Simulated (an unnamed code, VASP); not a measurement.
One calculation of CaC2, two programs

Contents of INCAR:

```
SYSTEM = CaC2
ALGO = Normal
EDIFF = 1E-6
ENCUT = 600
GGA_COMPAT = .FALSE.
ISIF = 2
ISMEAR = 0
LASPH = .TRUE.
LCHARG = .TRUE.
LELF = .TRUE.
LREAL = .FALSE.
LVHAR = .TRUE.
LWAVE = .FALSE.
NBANDS = 16
NELM = 120
PREC = Accurate
SIGMA = 0.05
```

File KPOINTS:

```
k-points
0
G
  10 10 10
  0 0 0
```

POSCAR

```
CaC2
1.0
   -1.8319488986      1.8319488986      2.9818700956
    1.8319488986     -1.8319488986      2.9818700956
    1.8319488986      1.8319488986     -2.9818700956
Ca C
1 2
Direct
    0.0000000000      0.0000000000      0.0000000000
    0.5996770466      0.5996770466      0.0000000000
    0.4003229534      0.4003229534      0.0000000000
```

Input for the unnamed code:

```yaml
crystal:
  lattice:
    - [-1.8319488986, 1.8319488986, 2.9818700956]
    - [1.8319488986, -1.8319488986, 2.9818700956]
    - [1.8319488986, 1.8319488986, -2.9818700956]
  atoms:
    - { symbol: Ca, position: [0.0, 0.0, 0.0] }
    - { symbol: C, position: [0.5996770466, 0.5996770466, 0.0] }
    - { symbol: C, position: [0.4003229534, 0.4003229534, 0.0] }
basis:
  ecutwfc: 420
kpoints:
  mp_grid: { grid: [10, 10, 10] }
hamiltonian:
  xc: lda
scf:
  occupations: { method: gaussian, width: 0.05 }
output:
  forces: true
  stress: true
  eigenvalues: true
```

Change from the starting cell: strain -0.025 along x and y, -0.050 along z, atoms carried along.

Alike in both runs: task single point; functional LDA; k mesh 10 × 10 × 10; occupations gaussian, width 0.05 eV; no spin polarisation.

|  | VASP | unnamed code |
| --- | --- | --- |
| version | VASP 6.6.1 | unnamed code |
| potentials or method | VASP PAW LDA potentials, release 64 (Ca_sv, C) | scalar-relativistic, plane waves, PAW |
| plane-wave cutoff (eV) | 600 | 420 |
| valence electrons in the cell | 18 | 18 |

The unnamed code gave:

```
gap on the k mesh at the Fermi level (eV)                     : 0.75
least direct gap on the mesh (eV)                             : 2.04
pressure (GPa)                                                : 17.4
traceless stress, the component that is largest in VASP (GPa) : 24.47
rms of the force components (eV/Å)                            : 2.457
```

Task: Which values does VASP return?

Result: gap on the k mesh at the Fermi level (eV): 0.73; least direct gap on the mesh (eV): 2.03; pressure (GPa): 18.0; traceless stress, the component that is largest in VASP (GPa): 25.02; rms of the force components (eV/Å): 2.519.

LDA's correlation is that of Perdew and Zunger in VASP and of Perdew and Wang (1992) in the unnamed code. Atom by atom the forces differ by 0.063 eV/Å (rms over components).
